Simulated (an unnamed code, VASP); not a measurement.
**AgBr: VASP beside the unnamed code**

```xyz
2
Lattice="0.0000 2.8928 2.8928 2.8928 0.0000 2.8928 2.8928 2.8928 0.0000" Properties=species:S:1:pos:R:3 pbc="T T T"
Ag    0.0000    0.0000    0.0000
Br    2.8928    2.8928    2.8928
```

Alike in both runs: task single point; functional PBE0; k mesh 6 × 6 × 6; no spin polarisation.

|  | VASP | unnamed code |
| --- | --- | --- |
| version | VASP 6.6.1 | unnamed code |
| potentials or method | VASP PAW PBE potentials, release 64 (Ag, Br) | plane waves, PAW |
| plane-wave cutoff (eV) | 400 | 420 |
| occupations | gaussian, width 0.01 eV | fixed |
| valence electrons in the cell | 18 | 26 |

The unnamed code gave:

| Quantity | Value |
| --- | --- |
| gap on the k mesh at the Fermi level (eV) | 2.69 |
| pressure (GPa) | 0.9 |

Q: Estimate VASP's values.

A: gap on the k mesh at the Fermi level (eV): 2.68; pressure (GPa): 0.5.

VASP's potentials hold 18 valence electrons a cell and the unnamed code's 26, so a difference there can come from the potentials and not from the codes. The unnamed code's warnings: stress exchange threshold loose, stress scf threshold loose.

Cost of the runs:

|  | VASP | unnamed code |
| --- | --- | --- |
| wall time | not given | 46 s |
| run on | 1 core | 2 threads |
| processor | AMD EPYC 7R43 (Zen 3) | not recorded |
| launch command | `mpirun -np 1 vasp_std > vasp.out` | `dft run input.yaml --threads 2 --pin off --max-ram 4608MiB --backend cpu --events-out ev --progress --plain --runs-dir out` |

Each run was timed once on a host shared with other jobs, which can slow it. A time includes anything else that the run computed. The unnamed code was a development build. These times show the scale of the cost.
